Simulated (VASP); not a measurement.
# Ga3Se (P4/mmm) in VASP: notebook, part 2 of 2

VASP 6.6.1. The steps go on from the part before.

## Step 4: Single point, PBE+D3(BJ) (strain +0.000 along x and y, +0.015 along z)

Contents of INCAR:

```
PREC = Accurate
ENCUT = 520
EDIFF = 1E-6
ISMEAR = 0
SIGMA = 0.15
LREAL = F
LASPH = T
NELM = 100
ALGO = Normal
ISIF = 2
LWAVE = F
LCHARG = F
GGA = PE
IVDW = 12
NBANDS = 30
```

Contents of KPOINTS:

```
regular mesh
0
Gamma
  12 12 12
```

Contents of POSCAR:

```
Ga3Se
1.0
    4.3236103157      0.0000000000      0.0000000000
    0.0000000000      4.3236103157      0.0000000000
    0.0000000000      0.0000000000      4.3884644704
Ga Se
3 1
Direct
    0.0000000000      0.5000000000      0.5000000000
    0.5000000000      0.0000000000      0.5000000000
    0.5000000000      0.5000000000      0.0000000000
    0.0000000000      0.0000000000      0.0000000000
```

Potentials or basis: VASP PAW PBE potentials, release 64 (Ga_d, Se).

Launch:

```
$ cat potpaw_PBE.64/Ga_d/POTCAR potpaw_PBE.64/Se/POTCAR > POTCAR
$ mpirun -np 1 vasp_std > vasp.out
```

OUTCAR:

```text
PREC = Accurate
   ENCUT = 520
   EDIFF = 1E-6
   ISMEAR = 0
   LREAL = F
   LASPH = T
   NELM = 100
   ISIF = 2
   GGA = PE
   IVDW = 12
 IVDW          = 12

 ion  position               nearest neighbor table
   1  0.000  0.500  0.500-
   2  0.500  0.000  0.500-
   3  0.500  0.500  0.000-
   4  0.000  0.000  0.000-

  LATTYP: Found a simple tetragonal cell.
 ALAT       =     4.3236103157
 C/A-ratio  =     1.0150000000

  Lattice vectors:

 A1 = (   4.3236103157,   0.0000000000,   0.0000000000)
 A2 = (   0.0000000000,   4.3236103157,   0.0000000000)
 A3 = (   0.0000000000,   0.0000000000,   4.3884644704)

Analysis of symmetry for initial positions (statically):
=====================================================================
 Subroutine PRICEL returns:
 Original cell was already a primitive cell.

 Routine SETGRP: Setting up the symmetry group for a
 simple tetragonal supercell.

[... 166 lines left out ...]
  free energy    TOTEN  =       -12.40759891 eV

  energy without entropy =      -12.39045943  energy(sigma->0) =      -12.39902917

 E-fermi :   5.1700     XC(G=0): -10.5548

 val. band max:        5.1688924540   @ k =   0.2500   0.0833   0.3333
 cond. band min:       5.1799107181   @ k =   0.2500   0.2500   0.4167
 fundamental gap:      0.0110182641
 Fermi energy:         5.1699858945

 k-point     1 :       0.0000    0.0000    0.0000
  band No.  band energies     occupation
      1      -9.9162      2.00000
      2      -9.8791      2.00000
      3      -9.8720      2.00000
      4      -9.8720      2.00000
      5      -9.8213      2.00000
      6      -9.8124      2.00000
[... 781 lines left out ...]
     29      10.1199      0.00000
     30      11.4172      0.00000

 [... further k-points ...]

------------------------ aborting loop because EDIFF is reached ----------------------------------------

 Edisp (eV)   -1.24536

 E8    (eV) :    -0.5601

  FORCE on cell =-STRESS in cart. coord.  units (eV):
  Direction    XX          YY          ZZ          XY          YZ          ZX
  --------------------------------------------------------------------------------------
  -------------------------------------------------------------------------------------
  Total      -0.29356    -0.29356    -0.32000     0.00000     0.00000     0.00000
  in kB      -5.73324    -5.73324    -6.24963     0.00000     0.00000     0.00000
  external pressure =       -5.91 kB  Pullay stress =        0.00 kB

 VOLUME and BASIS-vectors are now :
 -----------------------------------------------------------------------------
  energy-cutoff  :      520.00
  volume of cell :       82.04
      direct lattice vectors                 reciprocal lattice vectors
     4.323610316  0.000000000  0.000000000     0.231288189  0.000000000  0.000000000
     0.000000000  4.323610316  0.000000000     0.000000000  0.231288189  0.000000000
     0.000000000  0.000000000  4.388464470     0.000000000  0.000000000  0.227870137

 POSITION                                       TOTAL-FORCE (eV/Angst)
 -----------------------------------------------------------------------------------
      0.00000      2.16181      2.19423         0.000000      0.000000      0.000000
      2.16181      0.00000      2.19423         0.000000      0.000000      0.000000
      2.16181      2.16181      0.00000         0.000000      0.000000      0.000000
      0.00000      0.00000      0.00000         0.000000      0.000000      0.000000
 -----------------------------------------------------------------------------------
    total drift:                                0.000000     -0.000000     -0.000000

  FREE ENERGIE OF THE ION-ELECTRON SYSTEM (eV)
  ---------------------------------------------------
  free  energy   TOTEN  =       -13.6529631859 eV

  energy  without entropy=      -13.6358237071  energy(sigma->0) =      -13.64439345
```

OSZICAR:

```text
N       E                     dE             d eps       ncg     rms          rms(c)
DAV:   1     0.316332712689E+03    0.31633E+03   -0.21671E+04 12124   0.251E+03
DAV:   2     0.278112901170E+02   -0.28852E+03   -0.27958E+03 12154   0.527E+02
DAV:   3    -0.109607974783E+02   -0.38772E+02   -0.37466E+02 13638   0.141E+02
DAV:   4    -0.124944497208E+02   -0.15337E+01   -0.15236E+01 13590   0.288E+01
DAV:   5    -0.125297540415E+02   -0.35304E-01   -0.35285E-01 13588   0.438E+00    0.341E+00
DAV:   6    -0.124196435215E+02    0.11011E+00   -0.28344E-01 16106   0.589E+00    0.200E+00
DAV:   7    -0.124101727081E+02    0.94708E-02   -0.47264E-02 13586   0.127E+00    0.784E-01
DAV:   8    -0.124075972275E+02    0.25755E-02   -0.82014E-03 14232   0.768E-01    0.800E-02
DAV:   9    -0.124075745379E+02    0.22690E-04   -0.12953E-03 13820   0.518E-01    0.464E-02
DAV:  10    -0.124075944717E+02   -0.19934E-04   -0.19531E-04 15262   0.203E-01    0.345E-02
DAV:  11    -0.124075985742E+02   -0.41025E-05   -0.34912E-05 16180   0.916E-02    0.465E-03
DAV:  12    -0.124075989102E+02   -0.33597E-06   -0.76968E-06 13982   0.796E-02
   1 F= -.13652963E+02 E0= -.13644393E+02  d E =-.171395E-01
```

Wall time 7.1 min (1 thread of Intel Xeon Platinum 8259CL at 2.50GHz (Skylake/Cascade Lake), shared host); peak memory 0.49 GiB.

What came out:

```
Free energy                : -13.6530 eV
Pressure                   : -0.6 GPa
Band gap on the k mesh     : zero (an odd number of electrons rules out a gap without spin polarisation)
Dispersion energy per atom : -0.311 eV
```

Caveat: the cell differs from its parent crystal (strain +0.000 along x and y, +0.015 along z).

## Step 5: Single point, PBE+D3(BJ) (strain +0.015 along x and y, -0.015 along z)

Contents of INCAR:

```
SYSTEM = Ga3Se
  ALGO = Normal
  EDIFF = 1E-7
  ENCUT = 520
  GGA = PE
  ISIF = 2
  ISMEAR = 0
  IVDW = 12
  LASPH = .True.
  LCHARG = .False.
  LREAL = .False.
  LWAVE = .False.
  NBANDS = 30
  NELM = 80
  PREC = Accurate
  SIGMA = 0.15
```

Contents of KPOINTS:

```
k-points
0
Gamma
  12 12 12
  0 0 0
```

Contents of POSCAR:

```
Ga3Se
1.0
    4.3884644704      0.0000000000      0.0000000000
    0.0000000000      4.3884644704      0.0000000000
    0.0000000000      0.0000000000      4.2587561610
Ga Se
3 1
Direct
    0.0000000000      0.5000000000      0.5000000000
    0.5000000000      0.0000000000      0.5000000000
    0.5000000000      0.5000000000      0.0000000000
    0.0000000000      0.0000000000      0.0000000000
```

Launch:

```
$ cat potpaw_PBE.64/Ga_d/POTCAR potpaw_PBE.64/Se/POTCAR > POTCAR
$ mpirun -np 1 vasp_std > vasp.out
```

Run time: 8.8 min. Hardware: 1 thread of Intel Xeon Platinum 8259CL at 2.50GHz (Skylake/Cascade Lake), shared host; peak memory 0.5 GiB.

The run converged. Its results:

```yaml
Free_energy: -13.6530 eV
Pressure: -0.5 GPa
Band_gap_on_the_k_mesh: zero (an odd number of electrons rules out a gap without spin polarisation)
Dispersion_energy_per_atom: -0.311 eV
```

Levels at points of the mesh, in eV from the Fermi level:
```tsv
k point	band 19	band 20	band 21	band 22	band 23	band 24	band 25	band 26
(0.00, 0.00, 0.00)	-4.08	-3.83	-2.93	-2.56	1.64	1.64	1.74	4.57
(0.50, 0.00, 0.00)	-3.10	-2.88	-1.97	-1.00	-0.52	-0.17	1.15	4.20
(0.50, 0.50, 0.00)	-6.68	-2.24	-0.64	-0.40	-0.40	1.78	1.78	1.83
(0.00, 0.00, 0.50)	-3.00	-3.00	-2.07	-1.18	-0.38	-0.38	0.94	4.20
(0.50, 0.00, 0.50)	-6.57	-2.35	-0.94	-0.75	-0.68	1.37	1.55	1.57
(0.50, 0.50, 0.50)	-5.20	-5.13	-5.13	-5.12	-3.72	4.08	4.08	4.52
```

Caveat: the cell differs from its parent crystal (strain +0.015 along x and y, -0.015 along z).

## Step 6: The runs side by side

```csv
cell,gap on the mesh (eV),pressure (GPa)
"a = 4.194, b = 4.194, c = 4.388 Å, 4 atoms",none,2.4
"a = 4.388, b = 4.388, c = 4.194 Å, 4 atoms",none,0.2
"a = 4.324, b = 4.324, c = 4.388 Å, 4 atoms",none,-0.6
"a = 4.388, b = 4.388, c = 4.259 Å, 4 atoms",none,-0.5
```

Alike in all rows: task single point; level PBE+D3(BJ); potentials or basis VASP PAW PBE potentials, release 64 (Ga_d, Se); no spin polarisation; k mesh 12 × 12 × 12; cutoff (eV) 520; smearing gaussian 0.15 eV.

Total energies depend on the potentials used, so only differences within one code and one set of settings carry meaning.
